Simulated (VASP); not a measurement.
# Te2Mo in VASP: a series of runs

Te2Mo is run at these levels: LDA; tasks: single point.

Everything below comes from runs of VASP 6.6.1. Logs are shortened: lines on timing, memory, paths and dates and some standing lists are left out, and cuts for length are marked.

## 1. The cell of the first run

The cell holds a slab with vacuum, 3 atoms: a = 3.293 Å, b = 3.293 Å, c = 17.959 Å, α = 90.00°, β = 90.00°, γ = 120.00°.

## 2. Single point, LDA

File INCAR:

```
SYSTEM = Te2Mo
  ALGO = Normal
  EDIFF = 1E-6
  ENCUT = 500
  GGA = CA
  GGA_COMPAT = .FALSE.
  ISIF = 2
  ISMEAR = 0
  LASPH = .TRUE.
  LCHARG = .FALSE.
  LREAL = .FALSE.
  LWAVE = .FALSE.
  NBANDS = 20
  NELM = 120
  PREC = Accurate
  SIGMA = 0.05
```

File KPOINTS:

```
k-points
0
G
  9 9 2
  0 0 0
```

File POSCAR:

```
Te2Mo
1.0
    3.2933000000      0.0000000000      0.0000000000
   -1.6466500000      2.8520814623      0.0000000000
    0.0000000000      0.0000000000     17.9589000000
Te Mo
2 1
Direct
    0.3333333333      0.6666666667      0.8975436080
    0.3333333333      0.6666666667      0.1024563920
    0.0000000000      0.0000000000      0.0000000000
```

Potentials or basis: VASP PAW LDA potentials, release 64 (Te, Mo_sv).

Command:

```console
cat potpaw_LDA.64/Te/POTCAR potpaw_LDA.64/Mo_sv/POTCAR > POTCAR
mpirun -np 1 vasp_std > vasp.out
```

OUTCAR:

```text
SYSTEM = Te2Mo
   EDIFF = 1E-6
   ENCUT = 500
   GGA = CA
   ISIF = 2
   ISMEAR = 0
   LASPH = .TRUE.
   LREAL = .FALSE.
   NELM = 120
   PREC = Accurate

 ion  position               nearest neighbor table
   1  0.333  0.667  0.898-   3 2.65   3 2.65   3 2.65   2 3.68
   2  0.333  0.667  0.102-   3 2.65   3 2.65   3 2.65   1 3.68
   3  0.000  0.000  0.000-   1 2.65   2 2.65   1 2.65   2 2.65   1 2.65   2 2.65

  LATTYP: Found a hexagonal cell.
 ALAT       =     3.2933000000
 C/A-ratio  =     5.4531624814

  Lattice vectors:

 A1 = (   3.2933000000,   0.0000000000,   0.0000000000)
 A2 = (  -1.6466500000,   2.8520814623,   0.0000000000)
 A3 = (   0.0000000000,   0.0000000000,  17.9589000000)

Analysis of symmetry for initial positions (statically):
=====================================================================
 Subroutine PRICEL returns:
 Original cell was already a primitive cell.

 Routine SETGRP: Setting up the symmetry group for a
 hexagonal supercell.

 Subroutine GETGRP returns: Found 12 space group operations
 (whereof 12 operations were pure point group operations)
 out of a pool of 24 trial point group operations.

The static configuration has the point symmetry D_3h.

Analysis of symmetry for dynamics (positions and initial velocities):
=====================================================================
 Subroutine PRICEL returns:
 Original cell was already a primitive cell.

 Routine SETGRP: Setting up the symmetry group for a
 hexagonal supercell.

 Subroutine GETGRP returns: Found 12 space group operations
 (whereof 12 operations were pure point group operations)
 out of a pool of 24 trial point group operations.

The dynamic configuration has the point symmetry D_3h.

 Subroutine INISYM returns: Found 12 space group operations
 (whereof 12 operations are pure point group operations),
 and found     1 'primitive' translations

----------------------------------------------------------------------------------------

                                     Primitive cell

  volume of cell :     168.6836

  direct lattice vectors                    reciprocal lattice vectors
     3.293300000  0.000000000  0.000000000     0.303646798  0.175310561  0.000000000
    -1.646650000  2.852081462  0.000000000     0.000000000  0.350621121  0.000000000
     0.000000000  0.000000000 17.958900000     0.000000000  0.000000000  0.055682698

  length of vectors
     3.293300000  3.293300000 17.958900000     0.350621121  0.350621121  0.055682698

  position of ions in fractional coordinates (direct lattice)
     0.333333333  0.666666667  0.897543608
     0.333333333  0.666666667  0.102456392
     0.000000000  0.000000000  0.000000000

  ion indices of the primitive-cell ions
   primitive index   ion index
                 1           1
                 2           2
                 3           3

----------------------------------------------------------------------------------------

 KPOINTS: k-points

Automatic generation of k-mesh.
 Grid dimensions read from file:
 generate k-points for:    9    9    2

 Generating k-lattice:

  Cartesian coordinates                     Fractional coordinates (reciprocal lattice)
     0.033738533  0.019478951  0.000000000     0.111111111  0.000000000  0.000000000
     0.000000000  0.038957902  0.000000000     0.000000000  0.111111111  0.000000000
     0.000000000  0.000000000  0.027841349     0.000000000  0.000000000  0.500000000

  Length of vectors
     0.038957902  0.038957902  0.027841349

  Shift w.r.t. Gamma in fractional coordinates (k-lattice)
     0.000000000  0.000000000  0.000000000

 Subroutine IBZKPT returns following result:
 ===========================================

 Found     24 irreducible k-points:

 Following reciprocal coordinates:
            Coordinates               Weight
  0.000000  0.000000  0.000000      1.000000
  0.111111  0.000000  0.000000      6.000000
  0.222222 -0.000000  0.000000      6.000000
  0.333333 -0.000000  0.000000      6.000000
  0.444444 -0.000000  0.000000      6.000000
  0.111111  0.111111  0.000000      6.000000
[... 16 lines left out ...]
  0.333333  0.222222  0.500000     12.000000
  0.333333  0.333333  0.500000      2.000000
   k-points           NKPTS =     24   k-points in BZ     NKDIM =     24   number of bands    NBANDS=     20
   number of dos      NEDOS =    301   number of ions     NIONS =      3
   total plane-waves  NPLWV =  80640
   dimension x,y,z NGX =    24 NGY =   24 NGZ =  140
   dimension x,y,z NGXF=    48 NGYF=   48 NGZF=  280
   ions per type =               2   1
   NGX,Y,Z   is equivalent  to a cutoff of  12.12, 12.12, 12.96 a.u.
   NGXF,Y,Z  is equivalent  to a cutoff of  24.23, 24.23, 25.92 a.u.
 SYSTEM =  Te2Mo
   PREC   = accura    normal or accurate (medium, high low for compatibility)
   ISTART =      0    job   : 0-new  1-cont  2-samecut
   ICHARG =      2    charge: 1-file 2-atom 10-const
   ISPIN  =      1    spin polarized calculation?
   LNONCOLLINEAR =      F non collinear calculations
   LSORBIT =      F    spin-orbit coupling
   LASPH  =      T    aspherical Exc in radial PAW
   ENCUT  =  500.0 eV  36.75 Ry    6.06 a.u.   6.00  6.00 32.74*2*pi/ulx,y,z
   NELM   =    120;   NELMIN=  2; NELMDL= -5     # of ELM steps
   EDIFF  = 0.1E-05   stopping-criterion for ELM
   LREAL  =      F    real-space projection
   EDIFFG = 0.1E-04   stopping-criterion for IOM
   NSW    =      0    number of steps for IOM
   IBRION =     -1    ionic relax: 0-MD 1-quasi-New 2-CG
   NFREE  =      0    steps in history (QN), initial steepest desc. (CG)
   ISIF   =      2    stress and relaxation
   ISYM   =      2    0-nonsym 1-usesym 2-fastsym
   POTIM  = 0.5000    time-step for ionic-motion
   TEBEG  =    0.0;   TEEND  =   0.0 temperature during run
   PSTRESS=    0.0 pullay stress
   NELECT =      26.0000    total number of electrons
   NUPDOWN=      -1.0000    fix difference up-down
   EMIN   =  10.00;   EMAX   =-10.00  energy-range for DOS
   EFERMI =   0.00;   METHOD = LEGACY
   ISMEAR =     0;   SIGMA  =   0.05  broadening in eV -4-tet -1-fermi 0-gaus
   EFERMI_NEDOS =   21; number of points for ismear=-14 and -15
   IALGO  =     38    algorithm
   IMIX   =      4    mixing-type and parameters
     AMIX     =   0.40;   BMIX     =  1.00
     AMIX_MAG =   1.60;   BMIX_MAG =  1.00
  volume/ion in A,a.u.               =      56.23       379.44
  Fermi-wavevector in a.u.,A,eV,Ry     =   0.877758  1.658723 10.482741  0.770460
  Thomas-Fermi vector in A             =   1.997751
   LORBIT       =      0    0 simple, 1 ext, 2 COOP (PROOUT), +10 PAW based schemes
   GGA     = CA    functional components
   LHFCALC =     F    Hartree Fock is set to
   AEXX    =    0.0000 exact exchange contribution
   IVDW    =     0    specifies the selected vdW correction
   LEPSILON=     F    determine dielectric tensor
   LRPA    =     F    only Hartree local field effects (RPA)
 non-spin polarized calculation
 Gauss-broadening in eV      SIGMA  =   0.05
  energy-cutoff  :      500.00
  volume of cell :      168.68
 maximum number of plane-waves:      4350
   NGX = 13   NGY = 13   NGZ = 65

 number of electron      26.0000001 magnetization

 Free energy of the ion-electron system (eV)
  ---------------------------------------------------
  ext. energy  EPLUGINS =         0.00000000
  ---------------------------------------------------
  free energy    TOTEN  =       -20.24075230 eV

  energy without entropy =      -20.24075230  energy(sigma->0) =      -20.24075230

 E-fermi :   1.2823     XC(G=0):  -5.0678

 val. band max:        0.9863869440   @ k =   0.4444  -0.0000   0.0000
 cond. band min:       1.9292056328   @ k =   0.2222   0.1111   0.0000
 fundamental gap:      0.9428186888
 Fermi energy:         1.2823144503

 k-point     1 :       0.0000    0.0000    0.0000
  band No.  band energies     occupation
      1     -59.3652      2.00000
      2     -33.8885      2.00000
      3     -33.5232      2.00000
      4     -33.5232      2.00000
      5     -12.8263      2.00000
      6     -11.8882      2.00000
[... 12 lines left out ...]
     19       5.2331      0.00000
     20       6.2784      0.00000

 k-point     2 :       0.1111    0.0000    0.0000
  band No.  band energies     occupation
      1     -59.3622      2.00000
      2     -33.8813      2.00000
      3     -33.5554      2.00000
      4     -33.5305      2.00000
      5     -12.6054      2.00000
      6     -11.7281      2.00000
[... 12 lines left out ...]
     19       5.4873      0.00000
     20       6.5047      0.00000

 k-point     3 :       0.2222   -0.0000    0.0000
  band No.  band energies     occupation
      1     -59.3547      2.00000
      2     -33.8629      2.00000
      3     -33.6360      2.00000
      4     -33.5491      2.00000
      5     -11.9700      2.00000
      6     -11.2677      2.00000
[... 12 lines left out ...]
     19       6.1902      0.00000
     20       7.0771      0.00000

 k-point     4 :       0.3333   -0.0000    0.0000
  band No.  band energies     occupation
      1     -59.3461      2.00000
      2     -33.8420      2.00000
      3     -33.7263      2.00000
      4     -33.5701      2.00000
      5     -11.0262      2.00000
      6     -10.5956      2.00000
[... 12 lines left out ...]
     19       6.8536      0.00000
     20       7.1443      0.00000

 k-point     5 :       0.4444   -0.0000    0.0000
  band No.  band energies     occupation
      1     -59.3405      2.00000
      2     -33.8283      2.00000
      3     -33.7846      2.00000
      4     -33.5838      2.00000
      5     -10.1190      2.00000
      6      -9.9919      2.00000
[... 12 lines left out ...]
     19       6.7525      0.00000
     20       7.4298      0.00000

 k-point     6 :       0.1111    0.1111    0.0000
  band No.  band energies     occupation
      1     -59.3570      2.00000
      2     -33.8685      2.00000
      3     -33.6089      2.00000
      4     -33.5463      2.00000
      5     -12.1766      2.00000
      6     -11.4171      2.00000
[... 12 lines left out ...]
     19       6.0012      0.00000
     20       6.9275      0.00000

 k-point     7 :       0.2222    0.1111    0.0000
  band No.  band energies     occupation
      1     -59.3489      2.00000
      2     -33.8488      2.00000
      3     -33.6877      2.00000
      4     -33.5728      2.00000
      5     -11.3799      2.00000
      6     -10.8426      2.00000
[... 12 lines left out ...]
     19       6.8544      0.00000
     20       7.7043      0.00000
[... 277 lines left out ...]
 k-point    20 :       0.3333    0.1111    0.5000
  band No.  band energies     occupation
      1     -59.3418      2.00000
      2     -33.8315      2.00000
      3     -33.7558      2.00000
      4     -33.5962      2.00000
      5     -10.4065      2.00000
      6     -10.1658      2.00000
[... 12 lines left out ...]
     19       7.3243      0.00000
     20       7.4126      0.00000

 k-point    21 :       0.4444    0.1111    0.5000
  band No.  band energies     occupation
      1     -59.3390      2.00000
      2     -33.8246      2.00000
      3     -33.7824      2.00000
      4     -33.6055      2.00000
      5      -9.8586      2.00000
      6      -9.8135      2.00000
[... 12 lines left out ...]
     19       7.5213      0.00000
     20       8.2526      0.00000

 k-point    22 :       0.2222    0.2222    0.5000
  band No.  band energies     occupation
      1     -59.3423      2.00000
      2     -33.8328      2.00000
      3     -33.7313      2.00000
      4     -33.6145      2.00000
      5     -10.5260      2.00000
      6     -10.2369      2.00000
[... 12 lines left out ...]
     19       7.3472      0.00000
     20       7.6020      0.00000

 k-point    23 :       0.3333    0.2222    0.5000
  band No.  band energies     occupation
      1     -59.3380      2.00000
      2     -33.8223      2.00000
      3     -33.7522      2.00000
      4     -33.6491      2.00000
      5      -9.7581      2.00000
      6      -9.7150      2.00000
[... 12 lines left out ...]
     19       7.4726      0.00000
     20       7.7988      0.00000

 k-point    24 :       0.3333    0.3333    0.5000
  band No.  band energies     occupation
      1     -59.3366      2.00000
      2     -33.8187      2.00000
      3     -33.7247      2.00000
      4     -33.6962      2.00000
      5      -9.5101      2.00000
      6      -9.4695      2.00000
[... 12 lines left out ...]
     19       6.3554      0.00000
     20       7.9637      0.00000

------------------------ aborting loop because EDIFF is reached ----------------------------------------

  FORCE on cell =-STRESS in cart. coord.  units (eV):
  Direction    XX          YY          ZZ          XY          YZ          ZX
  --------------------------------------------------------------------------------------
  -------------------------------------------------------------------------------------
  Total        5.0083976      5.0083976      1.7275998      0.0000000      0.0000000      0.0000000
  in kB       47.5703587     47.5703588     16.4089493      0.0000000      0.0000000      0.0000000
  external PRESSURE =      37.1832223 kB  Pullay stress =       0.0000000 kB

 VOLUME and BASIS-vectors are now :
 -----------------------------------------------------------------------------
  energy-cutoff  :      500.00
  volume of cell :      168.68
      direct lattice vectors                 reciprocal lattice vectors
     3.293300000  0.000000000  0.000000000     0.303646798  0.175310561  0.000000000
    -1.646650000  2.852081462  0.000000000     0.000000000  0.350621121  0.000000000
     0.000000000  0.000000000 17.958900000     0.000000000  0.000000000  0.055682698

 POSITION                                       TOTAL-FORCE (eV/Angst)
 -----------------------------------------------------------------------------------
     -0.00000      1.90139     16.11890         0.000000      0.000000     -0.472820
     -0.00000      1.90139      1.84000         0.000000     -0.000000      0.472820
      0.00000      0.00000      0.00000        -0.000000      0.000000      0.000000
 -----------------------------------------------------------------------------------
    total drift:                                0.000000     -0.000000     -0.000000

  FREE ENERGIE OF THE ION-ELECTRON SYSTEM (eV)
  ---------------------------------------------------
  free  energy   TOTEN  =       -20.2407522986 eV

  energy  without entropy=      -20.2407522986  energy(sigma->0) =      -20.24075230
```

Run time: 100 s. Hardware: 1 thread of Intel Xeon (Emerald Rapids), shared host; peak memory 0.25 GiB.

What came out:

* Free energy: -20.2408 eV
* Largest force: 0.473 eV/Å
* Band gap on the k mesh: 0.94 eV (least direct gap 1.52 eV)

Forces on the atoms (eV/Å):
```
Te   0.000  0.000 -0.473
Te   0.000  0.000  0.473
Mo   0.000  0.000  0.000
```

Caveat: there is no dipole correction, which matters where the two faces differ; spin-orbit coupling is left out, which moves the levels of the heavy elements.

## 3. Single point, LDA

This run uses another cell than the first one.

File INCAR:

```
SYSTEM = Te2Mo
PREC = Accurate
ENCUT = 500
EDIFF = 1E-6
ISMEAR = 0
SIGMA = 0.05
LREAL = .False.
LASPH = .True.
NELM = 120
ALGO = Normal
ISIF = 2
LWAVE = .False.
LCHARG = .True.
GGA = CA
LELF = .True.
LVHAR = .True.
NBANDS = 20
GGA_COMPAT = .False.
```

File KPOINTS:

```
regular mesh
0
Gamma
  9 9 2
  0 0 0
```

File POSCAR:

```
Te2Mo
1.0
    3.4666382429      0.0000000000      0.0000000000
   -1.7333191214      3.0021967841      0.0000000000
    0.0000000000      0.0000000000     16.6449000000
Te Mo
2 1
Direct
    0.3333333333      0.6666666667      0.8975436080
    0.3333333333      0.6666666667      0.1024563920
    0.0000000000      0.0000000000      0.0000000000
```

Potentials or basis: VASP PAW LDA potentials, release 64 (Te, Mo_sv).

Command:

```console
cat potpaw_LDA.64/Te/POTCAR potpaw_LDA.64/Mo_sv/POTCAR > POTCAR
mpirun -np 1 vasp_std > vasp.out
```

It took 3.3 min on 1 thread of Intel Xeon 8481C, shared host; peak memory 0.28 GiB.

It converged, with:

| Quantity | Value |
| --- | --- |
| Free energy | -20.3336 eV |
| Largest force | 1.547 eV/Å |
| Band gap on the k mesh | 1.12 eV |

Forces on the atoms (eV/Å):
```
Te   0.000  0.000 -1.547
Te   0.000  0.000  1.547
Mo   0.000  0.000  0.000
```

Levels at points of the mesh, in eV from the valence-band top:
```csv
k point,band 11,band 12,band 13,band 14,band 15,band 16
"(0.00, 0.00, 0.00)",-0.98,-0.98,-0.29,3.54,3.54,4.00
"(0.00, 0.00, 0.50)",-0.98,-0.98,-0.29,3.54,3.54,4.00
```

Caveat: there is no dipole correction, which matters where the two faces differ; spin-orbit coupling is left out, which moves the levels of the heavy elements.
